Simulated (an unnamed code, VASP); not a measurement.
**One calculation of Si6Ru, two programs**

```
Si Ru
1.0
     5.70131    0.00000    0.00000
     0.00000    5.70131    0.00000
     0.00000    0.00000    5.70131
Si Ru
6 1
Direct
  0.19927 0.50000 0.50000
  0.50000 0.19927 0.50000
  0.80073 0.50000 0.50000
  0.50000 0.80073 0.50000
  0.50000 0.50000 0.19927
  0.50000 0.50000 0.80073
  0.00000 0.00000 0.00000
```

Change from the starting cell: species swapped into the YB6 type (Pm-3m, No. 221).

Alike in both runs: functional PBE; k mesh 4 × 4 × 4; occupations gaussian, width 0.2 eV; no spin polarisation.

The unnamed code relaxed the structure, and its values are those at the end. VASP's run is a single point on that final structure, the one shown.

```csv
,VASP,unnamed code
version,VASP 6.6.1,unnamed code
potentials or method,"VASP PAW PBE potentials, release 64 (Si, Ru_pv)","scalar-relativistic, plane waves, PAW"
plane-wave cutoff (eV),500,420
valence electrons in the cell,38,40
```

```tsv
	VASP	unnamed code	unnamed code less VASP
gap on the k mesh at the Fermi level (eV)	none	none	-
pressure (GPa)	0.2	0.3	+0.08
rms of the force components (eV/Å)	0.005	0.002	-0.0028
```

A gap of «none» marks a metal or a gap that the smearing closes. VASP's potentials hold 38 valence electrons a cell and the unnamed code's 40, so a difference there can come from the potentials and not from the codes.

Cost of the runs:

|  | unnamed code | VASP |
| --- | --- | --- |
| wall time | 30 s | not given |
| run on | 1 thread | 1 core |
| processor | AMD EPYC 7R43 (Zen 3) | Intel Xeon 8481C |
| launch command | `dft run input.yaml --threads 1 --pin off --max-ram 2560MiB --backend cpu --events-out ev --progress --plain --runs-dir out` | `mpirun -np 1 vasp_std > vasp.out` |

Each run was timed once on a host shared with other jobs, which can slow it. The unnamed code's time covers its whole relaxation, of 10 steps. The unnamed code was a development build.
